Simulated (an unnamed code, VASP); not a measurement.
## SiC20: VASP beside the unnamed code

```
CELL_PARAMETERS angstrom
4.93005 0.00000 0.00000
-1.23251 7.07369 0.00000
0.00000 0.00000 22.12935
ATOMIC_POSITIONS crystal
C 0.38582 0.54327 0.18076
C 0.88582 0.54327 0.18076
C 0.27220 0.08881 0.22674
C 0.77220 0.08881 0.22674
C 0.40100 0.60398 0.24207
C 0.90100 0.60398 0.24207
C 0.02979 0.11916 0.25740
C 0.52979 0.11916 0.25740
C 0.15859 0.63434 0.27273
C 0.65859 0.63434 0.27273
C 0.04611 0.18443 0.31991
C 0.54611 0.18443 0.31991
C 0.15376 0.61504 0.33682
C 0.65376 0.61504 0.33682
C 0.30848 0.23391 0.34806
C 0.80848 0.23391 0.34806
C 0.38806 0.55223 0.36300
C 0.88806 0.55223 0.36300
C 0.34455 0.37820 0.39447
C 0.84455 0.37820 0.39447
Si 0.46955 0.87820 0.53455
```

Alike in both runs: task single point; functional PBE; dispersion D3(BJ); k mesh 6 × 4 × 1; occupations gaussian, width 0.1 eV; no spin polarisation.

|  | VASP | unnamed code |
| --- | --- | --- |
| version | VASP 6.6.1 | unnamed code |
| potentials or method | VASP PAW PBE potentials, release 64 (C, Si) | scalar-relativistic, plane waves, PAW |
| plane-wave cutoff (eV) | 520 | 420 |
| valence electrons in the cell | 84 | 84 |

```tsv
	VASP	unnamed code	unnamed code less VASP
gap on the k mesh at the Fermi level (eV)	none	none	-
rms of the force components (eV/Å)	0.737	0.747	+0.0101
```

Atom by atom the forces differ by 0.020 eV/Å (rms over components). A gap of «none» marks a metal or a gap that the smearing closes. The unnamed code's warnings: vacuum below fermi.

Time and hardware:

|  | VASP | unnamed code |
| --- | --- | --- |
| wall time | not given | 47 s |
| run on | 1 core | 4 threads |
| processor | Intel Xeon 8259CL | Intel Xeon Platinum 8488C (Sapphire Rapids) |
| launch command | `mpirun -np 1 vasp_std > vasp.out` | `dft run input.yaml --threads 4 --pin off --max-ram 12288MiB --backend cpu --events-out ev --progress --plain --runs-dir out` |

Each time is that of a single run on a host shared with other jobs, which can slow it. A run may also have computed things that aren't shown. The unnamed code was a development build.
